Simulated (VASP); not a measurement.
# Al3GaO6 (R3) in VASP: further runs

Al3GaO6 is run at these levels: PBE, PBEsol; tasks: single point.

Program: VASP 6.6.1. These are calculated values, not measurements. Logs are shortened: lines on timing, memory, paths and dates and some standing lists are left out, and cuts for length are marked.

## 1. The cell of the first run

The structure is trigonal, space group R3 (No. 146). Conventional cell: a = 4.816 Å, b = 4.816 Å, c = 13.103 Å, α = 90.00°, β = 90.00°, γ = 120.00°. Within 2.5 Å of Al (site symmetry 3) lie 6 O at 1.86 to 1.98 Å. Al (site symmetry 3) has 6 O at 1.86 to 1.97 Å within 2.5 Å. Within 2.5 Å of Al (site symmetry 3) lie 6 O at 1.86 to 1.96 Å. Ga (site symmetry 3) has 6 O at 1.90 to 2.08 Å within 2.5 Å. Within 3.5 Å of O (site symmetry 1) lie 6 Al at 1.86 to 3.48 Å and 2 Ga at 1.90 to 3.18 Å and 12 O at 2.51 to 3.01 Å. Within 3.0 Å of O (site symmetry 1) lie 3 Al at 1.86 to 1.96 Å and 1 Ga at 2.08 Å and 12 O at 2.59 to 2.90 Å.

## 2. Single point, PBE

Input file INCAR:

```
SYSTEM = Al3GaO6
PREC = Accurate
ENCUT = 520
EDIFF = 1E-6
ISMEAR = -1
SIGMA = 0.02
LREAL = .FALSE.
LASPH = .TRUE.
NELM = 80
ALGO = Normal
ISIF = 2
LWAVE = .FALSE.
LCHARG = .FALSE.
GGA = PE
NBANDS = 40
```

Input file KPOINTS:

```
Automatic mesh
0
G
  6 6 6
  0 0 0
```

Input file POSCAR:

```
Al3GaO6
1.0
    2.4077890398      1.3901376486      4.3678099106
   -2.4077890398      1.3901376486      4.3678099106
    0.0000000000     -2.7802753023      4.3678099090
Al Ga O
3 1 6
Direct
    0.8531575545      0.8531575545      0.8531575545
    0.6482043944      0.6482043944      0.6482043944
    0.3491418545      0.3491418545      0.3491418545
    0.1422502879      0.1422502879      0.1422502879
    0.7353943456      0.4568612171      0.0572660895
    0.9433608430      0.2487596475      0.5656037658
    0.0572660895      0.7353943456      0.4568612171
    0.4568612171      0.0572660895      0.7353943456
    0.5656037658      0.9433608430      0.2487596475
    0.2487596475      0.5656037658      0.9433608430
```

Potentials or basis: VASP PAW PBE potentials, release 64 (Al, Ga_d, O).

The run is started by

```bash
cat potpaw_PBE.64/Al/POTCAR potpaw_PBE.64/Ga_d/POTCAR potpaw_PBE.64/O/POTCAR > POTCAR
mpirun -np 1 vasp_std > vasp.out
```

OUTCAR:

```text
SYSTEM = Al3GaO6
   PREC = Accurate
   ENCUT = 520
   EDIFF = 1E-6
   ISMEAR = -1
   LREAL = .FALSE.
   LASPH = .TRUE.
   NELM = 80
   ISIF = 2
   GGA = PE

 ion  position               nearest neighbor table
   1  0.853  0.853  0.853-  10 1.86   6 1.86   9 1.86   8 1.98   5 1.98   7 1.98   2 2.69   4 2.84
                             4 2.84   4 2.84   2 3.25   2 3.25   2 3.25
   2  0.648  0.648  0.648-   6 1.86  10 1.86   9 1.86   8 1.97   7 1.97   5 1.97   1 2.69   3 2.82
                             3 2.82   3 2.82   1 3.25   1 3.25   1 3.25
   3  0.349  0.349  0.349-   7 1.86   5 1.86   8 1.86   9 1.96   6 1.96  10 1.96   4 2.71   2 2.82
                             2 2.82   2 2.82
   4  0.142  0.142  0.142-   5 1.90   7 1.90   8 1.90   9 2.08  10 2.08   6 2.08   3 2.71   1 2.84
                             1 2.84   1 2.84
   5  0.735  0.457  0.057-   3 1.86   4 1.90   2 1.97   1 1.98
   6  0.943  0.249  0.566-   1 1.86   2 1.86   3 1.96   4 2.08
   7  0.057  0.735  0.457-   3 1.86   4 1.90   2 1.97   1 1.98
   8  0.457  0.057  0.735-   3 1.86   4 1.90   2 1.97   1 1.98
   9  0.566  0.943  0.249-   1 1.86   2 1.86   3 1.96   4 2.08
  10  0.249  0.566  0.943-   1 1.86   2 1.86   3 1.96   4 2.08

  LATTYP: Found a trigonal (rhomboedric) cell.
 ALAT       =     5.1776147170
 COS(alpha) =     0.5674787972

  Lattice vectors:

 A1 = (   2.4077890398,   1.3901376486,   4.3678099106)
 A2 = (  -2.4077890398,   1.3901376486,   4.3678099106)
 A3 = (   0.0000000000,  -2.7802753023,   4.3678099090)

Analysis of symmetry for initial positions (statically):
=====================================================================
 Subroutine PRICEL returns:
 Original cell was already a primitive cell.

 Routine SETGRP: Setting up the symmetry group for a
 trigonal (rhombohedral) supercell.

 Subroutine GETGRP returns: Found  3 space group operations
 (whereof  3 operations were pure point group operations)
 out of a pool of 12 trial point group operations.

The static configuration has the point symmetry C_3 .

Analysis of symmetry for dynamics (positions and initial velocities):
=====================================================================
 Subroutine PRICEL returns:
 Original cell was already a primitive cell.

 Routine SETGRP: Setting up the symmetry group for a
 trigonal (rhombohedral) supercell.

 Subroutine GETGRP returns: Found  3 space group operations
 (whereof  3 operations were pure point group operations)
 out of a pool of 12 trial point group operations.

The dynamic configuration has the point symmetry C_3 .

 Subroutine INISYM returns: Found  3 space group operations
 (whereof  3 operations are pure point group operations),
 and found     1 'primitive' translations

----------------------------------------------------------------------------------------

                                     Primitive cell

  volume of cell :      87.7185

  direct lattice vectors                    reciprocal lattice vectors
     2.407789040  1.390137649  4.367809911     0.207659389  0.119892204  0.076315898
    -2.407789040  1.390137649  4.367809911    -0.207659389  0.119892204  0.076315898
     0.000000000 -2.780275302  4.367809909     0.000000000 -0.239784408  0.076315897

  length of vectors
     5.177614717  5.177614717  5.177614717     0.251636004  0.251636004  0.251636004

  position of ions in fractional coordinates (direct lattice)
     0.853157555  0.853157555  0.853157555
     0.648204394  0.648204394  0.648204394
     0.349141854  0.349141854  0.349141854
     0.142250288  0.142250288  0.142250288
     0.735394346  0.456861217  0.057266089
     0.943360843  0.248759648  0.565603766
     0.057266089  0.735394346  0.456861217
     0.456861217  0.057266089  0.735394346
     0.565603766  0.943360843  0.248759648
     0.248759648  0.565603766  0.943360843

  ion indices of the primitive-cell ions
   primitive index   ion index
                 1           1
                 2           2
                 3           3
                 4           4
                 5           5
                 6           6
                 7           7
                 8           8
                 9           9
                10          10

----------------------------------------------------------------------------------------

 KPOINTS: Automatic mesh

Automatic generation of k-mesh.
 Grid dimensions read from file:
 generate k-points for:    6    6    6

 Generating k-lattice:

  Cartesian coordinates                     Fractional coordinates (reciprocal lattice)
     0.034609898  0.019982034  0.012719316     0.166666667  0.000000000  0.000000000
    -0.034609898  0.019982034  0.012719316     0.000000000  0.166666667  0.000000000
     0.000000000 -0.039964068  0.012719316    -0.000000000 -0.000000000  0.166666667

  Length of vectors
     0.041939334  0.041939334  0.041939334

  Shift w.r.t. Gamma in fractional coordinates (k-lattice)
     0.000000000  0.000000000  0.000000000

 Subroutine IBZKPT returns following result:
 ===========================================

 Found     40 irreducible k-points:

 Following reciprocal coordinates:
            Coordinates               Weight
  0.000000  0.000000  0.000000      1.000000
  0.166667 -0.000000 -0.000000      6.000000
  0.333333  0.000000 -0.000000      6.000000
  0.500000  0.000000  0.000000      3.000000
  0.166667  0.166667 -0.000000      6.000000
  0.333333  0.166667 -0.000000      6.000000
[... 16 lines left out ...]
  0.333333  0.333333  0.166667      6.000000
  0.500000  0.333333  0.166667      6.000000
 [... further k-points ...]
   k-points           NKPTS =     40   k-points in BZ     NKDIM =     40   number of bands    NBANDS=     40
   number of dos      NEDOS =    301   number of ions     NIONS =     10
   total plane-waves  NPLWV =  64000
   dimension x,y,z NGX =    40 NGY =   40 NGZ =   40
   dimension x,y,z NGXF=    80 NGYF=   80 NGZF=   80
   ions per type =               3   1   6
   NGX,Y,Z   is equivalent  to a cutoff of  12.84, 12.84, 12.84 a.u.
   NGXF,Y,Z  is equivalent  to a cutoff of  25.69, 25.69, 25.69 a.u.
 SYSTEM =  Al3GaO6
   PREC   = accura    normal or accurate (medium, high low for compatibility)
   ISTART =      0    job   : 0-new  1-cont  2-samecut
   ICHARG =      2    charge: 1-file 2-atom 10-const
   ISPIN  =      1    spin polarized calculation?
   LNONCOLLINEAR =      F non collinear calculations
   LSORBIT =      F    spin-orbit coupling
   LASPH  =      T    aspherical Exc in radial PAW
   ENCUT  =  520.0 eV  38.22 Ry    6.18 a.u.   9.63  9.63  9.63*2*pi/ulx,y,z
   NELM   =     80;   NELMIN=  2; NELMDL= -5     # of ELM steps
   EDIFF  = 0.1E-05   stopping-criterion for ELM
   LREAL  =      F    real-space projection
   EDIFFG = 0.1E-04   stopping-criterion for IOM
   NSW    =      0    number of steps for IOM
   IBRION =     -1    ionic relax: 0-MD 1-quasi-New 2-CG
   NFREE  =      0    steps in history (QN), initial steepest desc. (CG)
   ISIF   =      2    stress and relaxation
   ISYM   =      2    0-nonsym 1-usesym 2-fastsym
   POTIM  = 0.5000    time-step for ionic-motion
   TEBEG  =    0.0;   TEEND  =   0.0 temperature during run
   PSTRESS=    0.0 pullay stress
   NELECT =      58.0000    total number of electrons
   NUPDOWN=      -1.0000    fix difference up-down
   EMIN   =  10.00;   EMAX   =-10.00  energy-range for DOS
   EFERMI =   0.00;   METHOD = LEGACY
   ISMEAR =    -1;   SIGMA  =   0.02  broadening in eV -4-tet -1-fermi 0-gaus
   EFERMI_NEDOS =   21; number of points for ismear=-14 and -15
   IALGO  =     38    algorithm
   IMIX   =      4    mixing-type and parameters
     AMIX     =   0.40;   BMIX     =  1.00
     AMIX_MAG =   1.60;   BMIX_MAG =  1.00
  volume/ion in A,a.u.               =       8.77        59.20
  Fermi-wavevector in a.u.,A,eV,Ry     =   1.426222  2.695169 27.675730  2.034109
  Thomas-Fermi vector in A             =   2.546522
   LORBIT       =      0    0 simple, 1 ext, 2 COOP (PROOUT), +10 PAW based schemes
   GGA     = PE    functional components
   LHFCALC =     F    Hartree Fock is set to
   AEXX    =    0.0000 exact exchange contribution
   IVDW    =     0    specifies the selected vdW correction
   LEPSILON=     F    determine dielectric tensor
   LRPA    =     F    only Hartree local field effects (RPA)
 non-spin polarized calculation
  energy-cutoff  :      520.00
  volume of cell :       87.72
 maximum number of plane-waves:      2375
 NGX is ok and might be reduce to    40
   NGX = 19   NGY = 19   NGZ = 19

 number of electron      58.0000005 magnetization

 Free energy of the ion-electron system (eV)
  ---------------------------------------------------
  ext. energy  EPLUGINS =         0.00000000
  ---------------------------------------------------
  free energy    TOTEN  =       -70.81184283 eV

  energy without entropy =      -70.81184283  energy(sigma->0) =      -70.81184283

 E-fermi :   6.1900     XC(G=0): -11.8397

 val. band max:        5.7346349280   @ k =  -0.1667   0.1667   0.0000
 cond. band min:      10.7169426544   @ k =   0.0000   0.0000   0.0000
 fundamental gap:      4.9823077265
 Fermi energy:         6.1900456290

 k-point     1 :       0.0000    0.0000    0.0000
  band No.  band energies     occupation
      1     -13.4704      2.00000
      2     -11.1988      2.00000
      3     -11.0763      2.00000
      4     -11.0763      2.00000
      5     -10.6988      2.00000
      6     -10.6988      2.00000
[... 32 lines left out ...]
     39      18.9216      0.00000
     40      19.9592      0.00000

 k-point     2 :       0.1667   -0.0000   -0.0000
  band No.  band energies     occupation
      1     -13.3318      2.00000
      2     -11.3208      2.00000
      3     -11.1257      2.00000
      4     -11.0555      2.00000
      5     -10.7625      2.00000
      6     -10.7151      2.00000
[... 32 lines left out ...]
     39      18.7570      0.00000
     40      19.7714      0.00000

 k-point     3 :       0.3333    0.0000   -0.0000
  band No.  band energies     occupation
      1     -12.9403      2.00000
      2     -11.7575      2.00000
      3     -11.1611      2.00000
      4     -11.0067      2.00000
      5     -10.8518      2.00000
      6     -10.7798      2.00000
[... 32 lines left out ...]
     39      19.0187      0.00000
     40      19.2263      0.00000

 k-point     4 :       0.5000    0.0000    0.0000
  band No.  band energies     occupation
      1     -12.4352      2.00000
      2     -12.2967      2.00000
      3     -11.1760      2.00000
      4     -10.9670      2.00000
      5     -10.8787      2.00000
      6     -10.8369      2.00000
[... 32 lines left out ...]
     39      18.6721      0.00000
     40      18.7888      0.00000
[... 772 lines left out ...]
     39      18.8153      0.00000
     40      19.2688      0.00000

 k-point    23 :       0.3333    0.3333    0.1667
  band No.  band energies     occupation
      1     -13.0391      2.00000
      2     -11.6510      2.00000
      3     -11.1922      2.00000
      4     -11.0970      2.00000
      5     -10.8458      2.00000
      6     -10.6731      2.00000
[... 32 lines left out ...]
     39      18.8742      0.00000
     40      19.4462      0.00000

 k-point    24 :       0.5000    0.3333    0.1667
  band No.  band energies     occupation
      1     -12.7032      2.00000
      2     -11.7769      2.00000
      3     -11.3575      2.00000
      4     -11.2441      2.00000
      5     -10.8663      2.00000
      6     -10.6836      2.00000
[... 32 lines left out ...]
     39      18.9664      0.00000
     40      19.0906      0.00000

 [... further k-points ...]

------------------------ aborting loop because EDIFF is reached ----------------------------------------

  FORCE on cell =-STRESS in cart. coord.  units (eV):
  Direction    XX          YY          ZZ          XY          YZ          ZX
  --------------------------------------------------------------------------------------
  -------------------------------------------------------------------------------------
  Total        4.6452281      4.6452281      4.2063118      0.0000001      0.0000000      0.0000000
  in kB       84.8450297     84.8450297     76.8282300      0.0000011      0.0000000      0.0000000
  external PRESSURE =      82.1727632 kB  Pullay stress =       0.0000000 kB

 VOLUME and BASIS-vectors are now :
 -----------------------------------------------------------------------------
  energy-cutoff  :      520.00
  volume of cell :       87.72
      direct lattice vectors                 reciprocal lattice vectors
     2.407789040  1.390137649  4.367809911     0.207659389  0.119892204  0.076315898
    -2.407789040  1.390137649  4.367809911    -0.207659389  0.119892204  0.076315898
     0.000000000 -2.780275302  4.367809909     0.000000000 -0.239784408  0.076315897

 POSITION                                       TOTAL-FORCE (eV/Angst)
 -----------------------------------------------------------------------------------
      0.00000     -0.00000     11.17929        -0.000000     -0.000000      0.027710
      0.00000     -0.00000      8.49370        -0.000000      0.000000     -0.058223
      0.00000     -0.00000      4.57496        -0.000000     -0.000000      0.007234
      0.00000     -0.00000      1.86397        -0.000000      0.000000     -0.070056
      0.67065      1.49818      5.45767        -0.164922     -0.006978     -0.048261
      1.67245      0.08468      7.67741        -0.039878     -0.086754      0.079373
     -1.63279     -0.16829      5.45767         0.088504     -0.139337     -0.048261
      0.96214     -1.32989      5.45767         0.076418      0.146315     -0.048261
     -0.90956      1.40605      7.67741         0.095070      0.008842      0.079373
     -0.76289     -1.49073      7.67741        -0.055192      0.077912      0.079373
 -----------------------------------------------------------------------------------
    total drift:                               -0.000000      0.000000      0.001203

  FREE ENERGIE OF THE ION-ELECTRON SYSTEM (eV)
  ---------------------------------------------------
  free  energy   TOTEN  =       -70.8118428264 eV

  energy  without entropy=      -70.8118428264  energy(sigma->0) =      -70.81184283
```

Wall time 93 s (1 thread of Intel Xeon 6975P-C (Granite Rapids), shared host); peak memory 0.3 GiB.

Results:

```yaml
Free_energy: -70.8118 eV
Pressure: 8.2 GPa
Largest_force: 0.172 eV/Å
Band_gap_on_the_k_mesh: 4.98 eV (least direct gap 5.05 eV)
```

Forces in eV/Å, atoms in the order of the input:
```
Al   0.000  0.000  0.028
Al   0.000  0.000 -0.058
Al   0.000  0.000  0.007
Ga   0.000  0.000 -0.070
O   -0.165 -0.007 -0.048
O   -0.040 -0.087  0.079
O    0.089 -0.139 -0.048
O    0.076  0.146 -0.048
O    0.095  0.009  0.079
O   -0.055  0.078  0.079
```

Caveat: the cell stands under pressure. A k mesh can miss the band edges.

## 3. Single point, PBEsol

This run uses another cell than the first one, of 8.84 Å³/atom.

Input file INCAR:

```
SYSTEM = Al3GaO6
PREC = Accurate
ENCUT = 520
EDIFF = 1E-6
ISMEAR = -1
SIGMA = 0.02
LREAL = .False.
LASPH = .True.
NELM = 80
ALGO = Normal
ISIF = 2
LWAVE = .False.
LCHARG = .False.
GGA = PS
NBANDS = 40
```

Input file KPOINTS:

```
regular mesh
0
Gamma
  6 6 6
  0 0 0
```

Input file POSCAR:

```
Al3GaO6
1.0
    2.4152993757      1.3944737431      4.3732685789
   -2.4152993757      1.3944737431      4.3732685789
    0.0000000000     -2.7889474912      4.3732685773
Al Ga O
3 1 6
Direct
    0.8532973619      0.8532973619      0.8532973619
    0.6479416747      0.6479416747      0.6479416747
    0.3490696164      0.3490696164      0.3490696164
    0.1418197109      0.1418197109      0.1418197109
    0.7351853598      0.4577161035      0.0569112463
    0.9440402156      0.2486321242      0.5653865867
    0.0569112463      0.7351853598      0.4577161035
    0.4577161035      0.0569112463      0.7351853598
    0.5653865867      0.9440402156      0.2486321242
    0.2486321242      0.5653865867      0.9440402156
```

Potentials or basis: VASP PAW PBE potentials, release 64 (Al, Ga_d, O).

The run is started by

```bash
cat potpaw_PBE.64/Al/POTCAR potpaw_PBE.64/Ga_d/POTCAR potpaw_PBE.64/O/POTCAR > POTCAR
mpirun -np 1 vasp_std > vasp.out
```

Wall time 87 s (1 thread of Intel Xeon 6975P-C (Granite Rapids), shared host); peak memory 0.3 GiB.

Results (log left out):

```
Free energy            : -74.9018 eV
Pressure               : 0.2 GPa
Largest force          : 0.032 eV/Å
Band gap on the k mesh : 4.81 eV (least direct gap 4.88 eV)
```

Forces on the atoms (eV/Å):
```
Al   0.000  0.000 -0.006
Al   0.000  0.000  0.001
Al   0.000  0.000  0.004
Ga   0.000  0.000 -0.032
O   -0.018  0.005 -0.007
O   -0.005 -0.012  0.018
O    0.004 -0.018 -0.007
O    0.013  0.013 -0.007
O    0.013  0.001  0.018
O   -0.008  0.011  0.018
```

Levels at points of the mesh, in eV from the valence-band top:
```
           k point  band 25  band 26  band 27  band 28  band 29  band 30  band 31  band 32  band 33  band 34
(0.00, 0.00, 0.00)    -0.42    -0.42    -0.09    -0.08    -0.08     4.81     8.05     9.36    10.86    10.86
(0.50, 0.00, 0.00)    -1.20    -0.89    -0.77    -0.31    -0.18     6.75     8.85     9.04     9.26    10.86
(0.50, 0.50, 0.00)    -1.19    -1.07    -0.83    -0.55    -0.22     7.04     9.26     9.49     9.57    10.25
(0.50, 0.50, 0.50)    -1.79    -0.49    -0.49    -0.20    -0.20     6.75     7.86     9.57    10.70    11.42
```

Caveat: the PAW data sets were made with another functional, which shifts forces and pressure a little.

[end of part 1 of 2]
